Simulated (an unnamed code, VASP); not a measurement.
Pt: VASP beside the unnamed code

The input POSCAR:

```
Pt
1.0
   -1.5842200000      1.5842200000      1.5842200000
    1.5842200000     -1.5842200000      1.5842200000
    1.5842200000      1.5842200000     -1.5842200000
Pt
1
Direct
    0.0000000000      0.0000000000      0.0000000000
```

Contents of INCAR.step1:

```
SYSTEM = Pt
  PREC = Accurate
  ENCUT = 600
  ISMEAR = 0
  SIGMA = 0.1
  LREAL = .FALSE.
  LASPH = .TRUE.
  NELM = 100
  GGA = PE
  ALGO = Normal
  EDIFF = 1E-4
  LWAVE = .TRUE.
  LCHARG = .FALSE.
```

Contents of INCAR.step2:

```
SYSTEM = Pt
  PREC = Accurate
  ENCUT = 600
  EDIFF = 1E-7
  ISMEAR = 0
  SIGMA = 0.1
  LREAL = .FALSE.
  LASPH = .TRUE.
  NELM = 100
  ALGO = Normal
  ISIF = 3
  LWAVE = .FALSE.
  LCHARG = .FALSE.
  METAGGA = R2SCAN
  LMIXTAU = .TRUE.
  IBRION = 2
  NSW = 100
  EDIFFG = -0.005
  ISTART = 1
```

KPOINTS

```
regular mesh
0
G
  18 18 18
  0 0 0
```

Input for the unnamed code:

```yaml
crystal:
  lattice:
    - [-1.58422, 1.58422, 1.58422]
    - [1.58422, -1.58422, 1.58422]
    - [1.58422, 1.58422, -1.58422]
  atoms:
    - { symbol: Pt, position: [0.0, 0.0, 0.0] }
basis:
  ecutwfc: 500
kpoints:
  mp_grid: { grid: [18, 18, 18] }
hamiltonian:
  xc: r2scan
scf:
  occupations: { method: gaussian, width: 0.1 }
output:
  forces: true
  stress: true
  eigenvalues: true
  write_density: true
  write_potential: true
  elf: true
  volumetric_format: npy
relax:
  adjacent_minimum: "off"
  f_tol: 0.005
  max_steps: 80
  cell: { stress_tol: 0.05 }
```

Alike in both runs: task relaxation of cell and atoms; functional r2SCAN; k mesh 18 × 18 × 18; occupations gaussian, width 0.1 eV; no spin polarisation.

```csv
,VASP,unnamed code
version,VASP 6.6.1,unnamed code
potentials or method,"VASP PAW PBE potentials, release 64 (Pt)","scalar-relativistic, plane waves, PAW"
plane-wave cutoff (eV),600,500
valence electrons in the cell,10,18
```

|  | VASP | unnamed code | unnamed code less VASP |
| --- | --- | --- | --- |
| gap on the k mesh at the Fermi level, each at its own relaxed structure (eV) | none | none | - |
| relaxed volume (Å³/atom) | 15.51 | 15.46 | -0.042 |
| relaxed length of the cell vector where the two differ most in proportion (Å) | 2.721 | 2.718 | -0.0025 |

VASP's potentials were made for PBE, not for r2SCAN. A gap of «none» marks a metal or a gap that the smearing closes. VASP's potentials hold 10 valence electrons a cell and the unnamed code's 18, so a difference there can come from the potentials and not from the codes.

Neither program's run includes spin-orbit coupling.

How long it took:

- unnamed code: 83 s of wall time on 1 thread of an Intel Xeon at 2.5 GHz (Skylake/Cascade Lake), started by `dft run input.yaml --threads 1 --pin off --max-ram 2560MiB --backend cpu --events-out ev --progress --plain --runs-dir out`.

Each time is that of a single run on a shared host, so it is rough. The unnamed code's time covers its whole relaxation, of 6 steps. The unnamed code was a development build. These times show the scale of the cost.
